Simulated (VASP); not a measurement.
# SiGe (P6_3mc) in VASP: notebook, part 2 of 2

VASP 6.6.1. Earlier steps stand in the parts before.

**4. Single point, PBEsol (strained cell)**

The input, INCAR:

```
ALGO = Normal
EDIFF = 1E-6
ENCUT = 500
GGA = PS
GGA_COMPAT = False
ISIF = 2
ISMEAR = 0
LASPH = True
LCHARG = False
LREAL = False
LWAVE = False
NBANDS = 26
NELM = 120
PREC = Accurate
SIGMA = 0.02
```

The input, KPOINTS:

```
k-points
0
Gamma
  9 9 6
```

The input, POSCAR:

```
SiGe
1.0
    3.9396027985      0.0000000000      0.0000000000
   -1.9698013992      3.4117961043      0.0000000000
    0.0000000000      0.0000000000      6.4242806801
Si Ge
2 2
Direct
    0.3333333333      0.6666666667     -0.0008878413
    0.6666666667      0.3333333333      0.4991121587
    0.3333333333      0.6666666667      0.3748878413
    0.6666666667      0.3333333333      0.8748878413
```

Potentials or basis: VASP PAW PBE potentials, release 64 (Si, Ge_d).

On the command line:

```sh
$ cat potpaw_PBE.64/Si/POTCAR potpaw_PBE.64/Ge_d/POTCAR > POTCAR
$ mpirun -np 1 vasp_std > vasp.out
```

OUTCAR:

```text
EDIFF = 1E-6
   ENCUT = 500
   GGA = PS
   ISIF = 2
   ISMEAR = 0
   LASPH = True
   LREAL = False
   NELM = 120
   PREC = Accurate

 ion  position               nearest neighbor table
   1  0.333  0.667  0.999-   4 2.41   4 2.41   4 2.41   3 2.41
   2  0.667  0.333  0.499-   3 2.41   3 2.41   3 2.41   4 2.41
   3  0.333  0.667  0.375-   2 2.41   2 2.41   2 2.41   1 2.41
   4  0.667  0.333  0.875-   1 2.41   1 2.41   1 2.41   2 2.41

  LATTYP: Found a hexagonal cell.
 ALAT       =     3.9396027985
 C/A-ratio  =     1.6306924857

  Lattice vectors:

 A1 = (   3.9396027985,   0.0000000000,   0.0000000000)
 A2 = (  -1.9698013992,   3.4117961043,   0.0000000000)
 A3 = (   0.0000000000,   0.0000000000,   6.4242806801)

Analysis of symmetry for initial positions (statically):
=====================================================================
 Subroutine PRICEL returns:
 Original cell was already a primitive cell.

 Routine SETGRP: Setting up the symmetry group for a
 hexagonal supercell.

 Subroutine GETGRP returns: Found 12 space group operations
 (whereof  6 operations were pure point group operations)
 out of a pool of 24 trial point group operations.

The static configuration has the point symmetry C_3v.
 The point group associated with its full space group is C_6v.

Analysis of symmetry for dynamics (positions and initial velocities):
=====================================================================
 Subroutine PRICEL returns:
 Original cell was already a primitive cell.

 Routine SETGRP: Setting up the symmetry group for a
 hexagonal supercell.

 Subroutine GETGRP returns: Found 12 space group operations
 (whereof  6 operations were pure point group operations)
 out of a pool of 24 trial point group operations.

The dynamic configuration has the point symmetry C_3v.
 The point group associated with its full space group is C_6v.

[... 119 lines left out ...]
   IALGO  =     38    algorithm
   IMIX   =      4    mixing-type and parameters
     AMIX     =   0.40;   BMIX     =  1.00
     AMIX_MAG =   1.60;   BMIX_MAG =  1.00
  volume/ion in A,a.u.               =      21.59       145.68
  Fermi-wavevector in a.u.,A,eV,Ry     =   1.222988  2.311113 20.350241  1.495701
  Thomas-Fermi vector in A             =   2.358115
   LORBIT       =      0    0 simple, 1 ext, 2 COOP (PROOUT), +10 PAW based schemes
   GGA     = PS    functional components
   LHFCALC =     F    Hartree Fock is set to
   AEXX    =    0.0000 exact exchange contribution
   IVDW    =     0    specifies the selected vdW correction
   LEPSILON=     F    determine dielectric tensor
   LRPA    =     F    only Hartree local field effects (RPA)
 non-spin polarized calculation
 Gauss-broadening in eV      SIGMA  =   0.02
  energy-cutoff  :      500.00
  volume of cell :       86.35
 maximum number of plane-waves:      2214
 NGX is ok and might be reduce to    30

 number of electron      35.9999985 magnetization

 Free energy of the ion-electron system (eV)
  ---------------------------------------------------
  ext. energy  EPLUGINS =         0.00000000
  ---------------------------------------------------
  free energy    TOTEN  =       -21.24797321 eV

  energy without entropy =      -21.24797321  energy(sigma->0) =      -21.24797321

 E-fermi :   5.5084     XC(G=0):  -9.8056

 val. band max:        5.3579570583   @ k =   0.0000   0.0000   0.0000
 cond. band min:       5.5918447703   @ k =   0.0000   0.0000   0.0000
 fundamental gap:      0.2338877120
 Fermi energy:         5.5083999879

 k-point     1 :       0.0000    0.0000    0.0000
  band No.  band energies     occupation
      1     -19.1234      2.00000
      2     -19.1230      2.00000
      3     -19.1201      2.00000
      4     -19.1201      2.00000
      5     -19.1175      2.00000
      6     -19.1175      2.00000
[... 685 lines left out ...]
     25      12.4878      0.00000
     26      12.4878      0.00000

 [... further k-points ...]

------------------------ aborting loop because EDIFF is reached ----------------------------------------

  FORCE on cell =-STRESS in cart. coord.  units (eV):
  Direction    XX          YY          ZZ          XY          YZ          ZX
  --------------------------------------------------------------------------------------
  -------------------------------------------------------------------------------------
  Total       -1.0728000     -1.0728000     -0.0146546     -0.0000000      0.0000000      0.0000000
  in kB      -19.9053275    -19.9053275     -0.2719101     -0.0000000      0.0000000      0.0000000
  external PRESSURE =     -13.3608551 kB  Pullay stress =       0.0000000 kB

 VOLUME and BASIS-vectors are now :
 -----------------------------------------------------------------------------
  energy-cutoff  :      500.00
  volume of cell :       86.35
      direct lattice vectors                 reciprocal lattice vectors
     3.939602799  0.000000000  0.000000000     0.253832696  0.146550375  0.000000000
    -1.969801399  3.411796104  0.000000000     0.000000000  0.293100751  0.000000000
     0.000000000  0.000000000  6.424280680     0.000000000  0.000000000  0.155659450

 POSITION                                       TOTAL-FORCE (eV/Angst)
 -----------------------------------------------------------------------------------
     -0.00000      2.27453      6.41858        -0.000000      0.000000     -0.000911
      1.96980      1.13727      3.20644         0.000000     -0.000000     -0.000911
     -0.00000      2.27453      2.40838        -0.000000      0.000000      0.000911
      1.96980      1.13727      5.62053         0.000000     -0.000000      0.000911
 -----------------------------------------------------------------------------------
    total drift:                               -0.000000     -0.000000     -0.000404

  FREE ENERGIE OF THE ION-ELECTRON SYSTEM (eV)
  ---------------------------------------------------
  free  energy   TOTEN  =       -21.2479732119 eV

  energy  without entropy=      -21.2479732119  energy(sigma->0) =      -21.24797321
```

It took 92 s on 1 thread of Intel Xeon 8481C, shared host; peak memory 0.24 GiB.

Results:

```
Free energy            : -21.2480 eV
Pressure               : -1.3 GPa
Band gap on the k mesh : 0.23 eV
```

Stress tensor (GPa, compression positive):
```
-1.99  0.00  0.00
 0.00 -1.99  0.00
 0.00  0.00 -0.03
```

Levels at points of the mesh, in eV from the valence-band top:
| k point | band 15 | band 16 | band 17 | band 18 | band 19 | band 20 | band 21 | band 22 |
| --- | --- | --- | --- | --- | --- | --- | --- | --- |
| (0.00, 0.00, 0.00) | -1.61 | -0.21 | 0.00 | 0.00 | 0.23 | 1.44 | 2.00 | 2.00 |
| (0.00, 0.00, 0.50) | -0.98 | -0.98 | -0.98 | -0.98 | 1.06 | 1.06 | 3.06 | 3.06 |

Caveat: the cell differs from its parent crystal (strained cell); semilocal functionals underestimate gaps, and a narrow one can read as zero; the PAW data sets were made with another functional, which shifts forces and pressure a little. A k mesh can miss the band edges.

**5. Overview**

```csv
cell,gap on the mesh (eV),pressure (GPa)
"a = 3.940, b = 3.940, c = 6.404 Å, angles 90.0, 90.0, 120.0°, 4 atoms, atomic positions A",0.21,-1.1
"a = 3.940, b = 3.940, c = 6.429 Å, angles 90.0, 90.0, 120.0°, 4 atoms, atomic positions B",0.24,-1.4
"a = 3.940, b = 3.940, c = 6.424 Å, angles 90.0, 90.0, 120.0°, 4 atoms, atomic positions B",0.23,-1.3
```

Alike in all rows: task single point; level PBEsol; potentials or basis VASP PAW PBE potentials, release 64 (Si, Ge_d); no spin polarisation; k mesh 9 × 9 × 6; cutoff (eV) 500; smearing gaussian 0.02 eV.

Caveats: semilocal functionals underestimate gaps, and a narrow one can read as zero; the PAW data sets were made with another functional, which shifts forces and pressure a little.

Total energies depend on the potentials used, so only differences within one code and one set of settings carry meaning.
